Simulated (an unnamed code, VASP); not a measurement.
# One calculation of Ga2O3, two programs

INCAR

```
PREC = Accurate
ENCUT = 600
EDIFF = 1E-7
ISMEAR = 0
SIGMA = 0.02
LREAL = False
LASPH = True
NELM = 100
ALGO = Normal
ISIF = 3
LWAVE = False
LCHARG = False
GGA = PE
IBRION = 2
NSW = 100
EDIFFG = -0.005
KPAR = 4
```

Contents of KPOINTS:

```
regular mesh
0
Gamma
  10 10 6
```

Contents of POSCAR:

```
Ga2O3
1.0
    6.2219394014     -1.5420794820      0.0092874710
    6.2219394014      1.5420794820      0.0092874710
   -1.4035124248      0.0000000000      5.7109539754
Ga O
4 6
Direct
    0.0900225247      0.0900225247      0.7947427490
    0.9099774753      0.9099774753      0.2052572510
    0.6584542093      0.6584542093      0.3140204259
    0.3415457907      0.3415457907      0.6859795741
    0.1634652526      0.1634652526      0.1092079446
    0.8365347474      0.8365347474      0.8907920554
    0.1737166937      0.1737166937      0.5644611569
    0.8262833063      0.8262833063      0.4355388431
    0.4959835972      0.4959835972      0.2565644685
    0.5040164028      0.5040164028      0.7434355315
```

Input for the unnamed code:

```yaml
crystal:
  lattice:
    - [6.221939399, -1.542079483, 0.0092874699]
    - [6.221939399, 1.542079483, 0.0092874699]
    - [-1.4035124253, 0.0, 5.7109539767]
  atoms:
    - { symbol: Ga, position: [0.0900225249, 0.0900225249, 0.7947427499] }
    - { symbol: Ga, position: [0.9099774751, 0.9099774751, 0.2052572501] }
    - { symbol: Ga, position: [0.6584542089, 0.6584542089, 0.3140204273] }
    - { symbol: Ga, position: [0.3415457911, 0.3415457911, 0.6859795727] }
    - { symbol: O, position: [0.1634652525, 0.1634652525, 0.1092079459] }
    - { symbol: O, position: [0.8365347475, 0.8365347475, 0.8907920541] }
    - { symbol: O, position: [0.1737166934, 0.1737166934, 0.5644611573] }
    - { symbol: O, position: [0.8262833066, 0.8262833066, 0.4355388427] }
    - { symbol: O, position: [0.495983597, 0.495983597, 0.2565644683] }
    - { symbol: O, position: [0.504016403, 0.504016403, 0.7434355317] }
basis:
  ecutwfc: 420
kpoints:
  mp_grid: { grid: [10, 10, 6] }
hamiltonian:
  xc: pbe
scf:
  occupations: { method: gaussian, width: 0.02 }
output:
  forces: true
  stress: true
  eigenvalues: true
relax:
  adjacent_minimum: "off"
  f_tol: 0.005
  max_steps: 80
  cell: { stress_tol: 0.05 }
```

Alike in both runs: task relaxation of cell and atoms; functional PBE; k mesh 10 × 10 × 6; occupations gaussian, width 0.02 eV; no spin polarisation.

|  | VASP | unnamed code |
| --- | --- | --- |
| version | VASP 6.6.1 | unnamed code |
| potentials or method | VASP PAW PBE potentials, release 64 (Ga_d, O) | scalar-relativistic, plane waves, PAW |
| plane-wave cutoff (eV) | 600 | 420 |
| valence electrons in the cell | 88 | 88 |

```tsv
	VASP	unnamed code	unnamed code less VASP
gap on the k mesh at the Fermi level, each at its own relaxed structure (eV)	1.98	2.01	+0.033
relaxed volume (Å³/atom)	10.99	10.97	-0.022
relaxed length of the cell vector where the two differ most in proportion (Å)	5.881	5.878	-0.0036
```

How long it took:

|  | unnamed code | VASP |
| --- | --- | --- |
| wall time | 159 s | not given |
| run on | 2 threads | 4 cores (one MPI rank each) |
| processor | Intel Xeon Platinum 8488C (Sapphire Rapids) | Intel Xeon 6975P-C (Granite Rapids) |
| launch command | `dft run input.yaml --threads 2 --pin off --max-ram 5120MiB --backend cpu --events-out ev --progress --plain --runs-dir out` | `mpirun -np 4 vasp_std > vasp.out` |

Each run was timed once on a host shared with other jobs, which can slow it. The unnamed code's time covers its whole relaxation, of 6 steps. The unnamed code was a development build.
